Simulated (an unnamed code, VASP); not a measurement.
# In6GeO in VASP and in the unnamed code

INCAR

```
PREC     = Accurate       # precision mode
ENCUT    = 600            # plane-wave cutoff, eV
EDIFF    = 1E-6           # SCF threshold, eV
ISMEAR   = 0              # smearing method
SIGMA    = 0.15           # smearing width, eV
LREAL    = F              # projectors in reciprocal space
LASPH    = T              # aspherical terms in the spheres
NELM     = 100            # most SCF steps
ALGO     = Normal         # electronic algorithm
ISIF     = 3              # what is computed and relaxed
LWAVE    = F              # write WAVECAR
LCHARG   = F              # write CHGCAR
GGA      = PE             # functional
IBRION   = 2              # ionic algorithm
NSW      = 36             # ionic steps
EDIFFG   = -0.08          # ionic threshold
```

KPOINTS

```
Automatic mesh
0
Gamma
  2 2 3
```

The input POSCAR:

```
In6GeO
1.0
    6.6436753100      0.0000000000      0.0000000000
   -3.3218376500      5.7535915900      0.0000000000
    0.0000000000      0.0000000000      5.2162489300
In Ge O
6 1 1
Direct
    0.7196044500      0.0000000000      0.0000000000
    0.0000000000      0.7196044500      0.0000000000
    0.2803955500      0.2803955500      0.0000000000
    0.2803955500      0.0000000000      0.0000000000
    0.0000000000      0.2803955500      0.0000000000
    0.7196044500      0.7196044500      0.0000000000
    0.0000000000      0.0000000000      0.0000000000
    0.0000000000      0.0000000000      0.5000000000
```

Input for the unnamed code:

```yaml
crystal:
  lattice:
    - [6.64367531, 0.0, 0.0]
    - [-3.32183765, 5.75359159, 0.0]
    - [0.0, 0.0, 5.21624893]
  atoms:
    - { symbol: In, position: [0.71960445, 0.0, 0.0] }
    - { symbol: In, position: [0.0, 0.71960445, 0.0] }
    - { symbol: In, position: [0.28039555, 0.28039555, 0.0] }
    - { symbol: In, position: [0.28039555, 0.0, 0.0] }
    - { symbol: In, position: [0.0, 0.28039555, 0.0] }
    - { symbol: In, position: [0.71960445, 0.71960445, 0.0] }
    - { symbol: Ge, position: [0.0, 0.0, 0.0] }
    - { symbol: O, position: [0.0, 0.0, 0.5] }
basis:
  ecutwfc: 420
kpoints:
  mp_grid: { grid: [2, 2, 3] }
hamiltonian:
  xc: pbe
scf:
  occupations: { method: gaussian, width: 0.15 }
  lower_state_search: "off"
output:
  forces: true
  stress: true
  eigenvalues: true
relax:
  adjacent_minimum: "off"
  f_tol: 0.08
  max_steps: 16
  cell: { stress_tol: 0.8 }
```

Alike in both runs: task relaxation of cell and atoms; functional PBE; k mesh 2 × 2 × 3; occupations gaussian, width 0.15 eV; no spin polarisation.

|  | VASP | unnamed code |
| --- | --- | --- |
| version | VASP 6.6.1 | unnamed code |
| potentials or method | VASP PAW PBE potentials, release 64 (In_d, Ge_d, O), cutoff 600 eV | scalar-relativistic, plane waves, PAW |
| valence electrons in the cell | 98 | 98 |

VASP gave:

* gap on the k mesh at the Fermi level, each at its own relaxed structure (eV): none
* relaxed volume (Å³/atom): 30.97
* relaxed cell length with the largest relative difference (Å): 8.723

Task: Which values does the unnamed code return?

Result: gap on the k mesh at the Fermi level, each at its own relaxed structure (eV): none; relaxed volume (Å³/atom): 31.95; relaxed cell length with the largest relative difference (Å): 8.842.

A gap of «none» marks a metal or a gap that the smearing closes.

The k mesh is coarse, so the values compare programs but aren't converged. Noted on VASP's run: the volume moved by over 15 %.

Run times:

- unnamed code: 67 s of wall time on 1 thread of an Arm Neoverse V2, started by `dft run input.yaml --threads 1 --pin off --max-ram 2560MiB --backend cpu --events-out ev --progress --plain --runs-dir out`.

Each time is that of a single run on a shared host, so it is rough. The unnamed code's time covers its whole relaxation, of 13 steps. The unnamed code was a development build. These times show the scale of the cost.
